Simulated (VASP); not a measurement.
Set up this calculation in VASP 6.6.1, as the native input.

- Task: single point
- Functional: HSE06
- Potentials or basis: VASP PAW PBE potentials, release 64 (O, Ti_sv, C)
- Cutoff: 520 eV
- k mesh: 6 × 6 × 1
- Occupations: gaussian, width 0.04 eV
- Spin: no spin polarisation
- Dipole correction: yes
- Grid for exact exchange (PRECFOCK): Normal
- Further INCAR settings: ALGO = Normal; EDIFF = 1e-06; NBANDS = 28
- Share of exact exchange: 0.25
- Screening parameter: 0.2079 1/Å

Ti2CO2, a slab with vacuum:

```xyz
5
Lattice="2.9514 0.0000 0.0000 -1.4757 2.5560 0.0000 0.0000 0.0000 29.6000" Properties=species:S:1:pos:R:3 pbc="T T T"
O     1.4757    0.8520    7.6908
O     0.0000    1.7040   12.1745
Ti    0.0000    1.7040    8.6190
Ti    1.4757    0.8520   11.2386
C     0.0000    0.0000    9.9311
```

The input as run:

POSCAR

```
Ti2CO2
1.0
    2.9513873948      0.0000000000      0.0000000000
   -1.4756936974      2.5559764603      0.0000000000
    0.0000000000      0.0000000000     29.6000000000
O Ti C
2 2 1
Direct
    0.6666666667      0.3333333333      0.2598229590
    0.3333333333      0.6666666667      0.4113004947
    0.3333333333      0.6666666667      0.2911818749
    0.6666666667      0.3333333333      0.3796823691
    0.0000000000      0.0000000000      0.3355112095
```

INCAR.step1

```
SYSTEM = Ti2CO2
PREC = Accurate
ENCUT = 520
EDIFF = 1E-5
ISMEAR = 0
SIGMA = 0.04
LREAL = .False.
LASPH = .True.
NELM = 120
ALGO = Normal
ISIF = 2
LWAVE = .True.
LCHARG = .False.
LDIPOL = .True.
IDIPOL = 3
DIPOL = 0.5 0.5 0.335
NBANDS = 28
GGA = PE
GGA_COMPAT = .False.
NELMDL = -8
```

INCAR.step2

```
SYSTEM = Ti2CO2
PREC = Accurate
ENCUT = 520
EDIFF = 1E-6
ISMEAR = 0
SIGMA = 0.04
LREAL = .False.
LASPH = .True.
NELM = 120
ALGO = Normal
ISIF = 2
LWAVE = .False.
LCHARG = .False.
LDIPOL = .True.
IDIPOL = 3
DIPOL = 0.5 0.5 0.335
GGA = PE
LHFCALC = .True.
HFSCREEN = 0.2079
PRECFOCK = Normal
NBANDS = 28
ISTART = 1
GGA_COMPAT = .False.
```

KPOINTS

```
regular mesh
0
Gamma
  6 6 1
  0 0 0
```

Potentials or basis: VASP PAW PBE potentials, release 64 (O, Ti_sv, C).

The run is started by

```bash
$ cat potpaw_PBE.64/O/POTCAR potpaw_PBE.64/Ti_sv/POTCAR potpaw_PBE.64/C/POTCAR > POTCAR
$ cp INCAR.step1 INCAR
$ mpirun -np 1 vasp_std > vasp.out
$ cp INCAR.step2 INCAR
$ mpirun -np 1 vasp_std > vasp.out
```

It gave:

The largest force is 0.339 eV/Å. The band gap on the k mesh is 0.82 eV (least direct gap 1.50 eV).

Caveat: the PAW data sets were made with another functional, which shifts forces and pressure a little.

Wall time 91 min on 1 thread of Intel(R) Xeon(R) Platinum 8259CL CPU @ 2.50GHz (Skylake/Cascade Lake), on a shared host, peak memory 0.55 GiB.
